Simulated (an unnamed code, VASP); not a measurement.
**One calculation of Mn, two programs**

```
CELL_PARAMETERS angstrom
2.47760 0.00000 0.00000
0.00000 2.47760 0.00000
0.00000 0.00000 3.49995
ATOMIC_POSITIONS crystal
Mn 0.00000 0.50000 0.25000
Mn 0.50000 0.00000 0.75000
```

Alike in both runs: functional PBE; k mesh 20 × 20 × 18; occupations gaussian, width 0.1 eV; no spin polarisation.

The unnamed code relaxed the structure, and its values are those at the end. VASP's run is a single point on that final structure, the one shown.

|  | VASP | unnamed code |
| --- | --- | --- |
| version | VASP 6.6.1 | unnamed code |
| potentials or method | VASP PAW PBE potentials, release 64 (Mn_pv) | scalar-relativistic, plane waves, PAW |
| plane-wave cutoff (eV) | 520 | 420 |
| valence electrons in the cell | 26 | 30 |

The unnamed code gave:

```
gap on the k mesh at the Fermi level (eV) : none
pressure (GPa)                            : 0.0
```

Which values does VASP return?

gap on the k mesh at the Fermi level (eV): none; pressure (GPa): -0.1.

A gap of «none» marks a metal or a gap that the smearing closes. VASP's potentials hold 26 valence electrons a cell and the unnamed code's 30, so a difference there can come from the potentials and not from the codes.
